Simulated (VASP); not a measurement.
Here is a VASP 6.6.1 calculation.

File INCAR:

```
SYSTEM = MoW2C4
PREC = Accurate
ENCUT = 600
EDIFF = 1E-7
ISMEAR = 0
SIGMA = 0.2
LREAL = .False.
LASPH = .True.
NELM = 120
ALGO = Normal
ISIF = 3
LWAVE = .False.
LCHARG = .False.
GGA = PE
IBRION = 2
NSW = 36
EDIFFG = -0.08
GGA_COMPAT = .False.
NELMIN = 4
```

The input KPOINTS:

```
regular mesh
0
Gamma
  4 4 4
  0 0 0
```

Contents of POSCAR:

```
MoW2C4
1.0
    3.2995363400     -3.5810622200      0.0000000000
    3.2995363400      3.5810622200      0.0000000000
    0.0000000000      0.0000000000      4.5112660300
Mo W C
1 2 4
Direct
    0.5000000000      0.5000000000      0.0000000000
    0.1615914300      0.1615914300      0.0000000000
    0.8384085700      0.8384085700      0.0000000000
    0.7290503600      0.7290503600      0.5000000000
    0.2709496400      0.2709496400      0.5000000000
    0.2172144200      0.7827855800      0.0000000000
    0.7827855800      0.2172144200      0.0000000000
```

Potentials or basis: VASP PAW PBE potentials, release 64 (Mo_sv, W_sv, C).

Run with:

```console
$ cat potpaw_PBE.64/Mo_sv/POTCAR potpaw_PBE.64/W_sv/POTCAR potpaw_PBE.64/C/POTCAR > POTCAR
$ mpirun -np 1 vasp_std > vasp.out
```

Estimate the relaxed volume.

13.28 Å³/atom.

Estimate the band gap on the k mesh.

zero (bands 29 and 30 overlap by 0.88 eV).

Final structure:
```
Mo W C
1.0
     4.28549   -3.55818    0.00000
     4.28549    3.55818    0.00000
     0.00000    0.00000    3.04802
Mo W C
1 2 4
Direct
  0.50000 0.50000 0.00000
  0.16568 0.16568 0.00000
  0.83432 0.83432 0.00000
  0.67733 0.67733 0.50000
  0.32267 0.32267 0.50000
  0.19466 0.80534 0.00000
  0.80534 0.19466 0.00000
```

Caveat: a cell axis changed by over 15 % at a fixed basis, so the end point is rough; spin-orbit coupling is left out, which moves the levels of the heavy elements.

Cost: the PBE cell relaxation behind this (7 atoms in its input) took 36 min on one MPI rank of virtual AMD Turin. The host was shared, so the time is rough.
